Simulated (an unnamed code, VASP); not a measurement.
# Mo: VASP beside the unnamed code

File INCAR:

```
PREC     = Accurate       # precision mode
ENCUT    = 500            # plane-wave cutoff, eV
EDIFF    = 1E-6           # SCF threshold, eV
ISMEAR   = -1             # smearing method
SIGMA    = 0.03           # smearing width, eV
LREAL    = F              # projectors in reciprocal space
LASPH    = T              # aspherical terms in the spheres
NELM     = 120            # most SCF steps
ALGO     = Normal         # electronic algorithm
ISIF     = 2              # what is computed and relaxed
LWAVE    = F              # write WAVECAR
LCHARG   = F              # write CHGCAR
GGA      = PS             # functional
NBANDS   = 13             # bands
GGA_COMPAT= F
```

KPOINTS

```
Automatic mesh
0
Gamma
  16 16 16
```

File POSCAR:

```
Mo
1.0
   -1.5800313575      1.5800313575      1.5800313575
    1.5800313575     -1.5800313575      1.5800313575
    1.5800313575      1.5800313575     -1.5800313575
Mo
1
Direct
    0.0000000000      0.0000000000      0.0000000000
```

Input for the unnamed code:

```yaml
crystal:
  lattice:
    - [-1.5800313575, 1.5800313575, 1.5800313575]
    - [1.5800313575, -1.5800313575, 1.5800313575]
    - [1.5800313575, 1.5800313575, -1.5800313575]
  atoms:
    - { symbol: Mo, position: [0.0, 0.0, 0.0] }
kpoints:
  mp_grid: { grid: [16, 16, 16] }
  band_path:
    path:
      - [0.0, 0.0, 0.0]
      - [0.5, -0.5, 0.5]
      - [0.0, 0.0, 0.5]
      - [0.0, 0.0, 0.0]
      - [0.25, 0.25, 0.25]
      - [0.5, -0.5, 0.5]
      - [0.25, 0.25, 0.25]
      - [0.0, 0.0, 0.5]
    npoints: 5
scf:
  occupations: { method: fermi_dirac, width: 0.03 }
hamiltonian:
  xc: pbesol
  pseudopotentials: { kind: all_electron, lapw: { basis_error: 0.0005 } }
output:
  forces: true
  stress: true
  eigenvalues: true
```

Alike in both runs: task single point; functional PBEsol; k mesh 16 × 16 × 16; occupations fermi-dirac, width 0.03 eV; no spin polarisation.

|  | VASP | unnamed code |
| --- | --- | --- |
| version | VASP 6.6.1 | unnamed code |
| potentials or method | VASP PAW PBE potentials, release 64 (Mo_sv), cutoff 500 eV | all-electron LAPW, scalar-relativistic |

The unnamed code gave:

- pressure (GPa): -7.8

Problem. Estimate VASP's values.

Solution. Pressure (GPa): -7.3.

VASP's potentials were made for PBE, not for PBEsol. The unnamed code ran all-electron here, and VASP with PAW potentials.

How long it took:

- unnamed code: 14 s of wall time on 1 thread of an Arm Neoverse V2, started by `dft run input.yaml --threads 1 --pin off --max-ram 2048MiB --backend cpu --events-out ev --progress --plain --runs-dir out`.

Each run was timed once on a host shared with other jobs, which can slow it. A run may also have computed things that aren't shown. The unnamed code was a development build.
